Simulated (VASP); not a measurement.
Input of a VASP 6.6.1 run:

The input INCAR:

```
SYSTEM = InAs
PREC = Accurate
ENCUT = 520
EDIFF = 1E-6
ISMEAR = -1
SIGMA = 0.02
LREAL = .FALSE.
LASPH = .TRUE.
NELM = 60
ALGO = Normal
ISIF = 2
LWAVE = .FALSE.
LCHARG = .FALSE.
LDIPOL = .TRUE.
IDIPOL = 3
DIPOL = 0.5 0.5 0.500
GGA = PE
IBRION = 2
NSW = 32
EDIFFG = -0.01
```

KPOINTS

```
Automatic mesh
0
G
  6 4 1
  0 0 0
```

File POSCAR:

```
InAs
1.0
    4.3748353789      0.0000000000      0.0000000000
    0.0000000000      6.1869515260      0.0000000000
    0.0000000000      0.0000000000     18.1874000000
In As
2 2
Direct
    0.0000000000      0.8387170709      0.4819328601
    0.5000000000      0.3385235160      0.5180351692
    0.5000000000      0.6613783878      0.4245757690
    0.0000000000      0.1613810253      0.5754562016
```

Potentials or basis: VASP PAW PBE potentials, release 64 (In_d, As).

Command:

```console
$ cat potpaw_PBE.64/In_d/POTCAR potpaw_PBE.64/As/POTCAR > POTCAR
$ mpirun -np 1 vasp_std > vasp.out
```

Question: What does it give for the energy gained by relaxing?

Answer: 0.0 meV/atom.

Question: Estimate the band gap on the k mesh.

Answer: 1.53 eV.

Final structure:
```
CELL_PARAMETERS angstrom
4.37484 0.00000 0.00000
0.00000 6.18695 0.00000
0.00000 0.00000 18.18740
ATOMIC_POSITIONS crystal
In 0.00000 0.83870 0.48195
In 0.50000 0.33855 0.51803
As 0.50000 0.66138 0.42455
As 0.00000 0.16137 0.57548
```

Caveat: spin-orbit coupling is left out, which moves the levels of the heavy elements.

Run time: the PBE relaxation behind this (4 atoms in its input) took 4.9 min on one MPI rank of virtual AMD Turin. The host was shared with other jobs, which can slow a run.
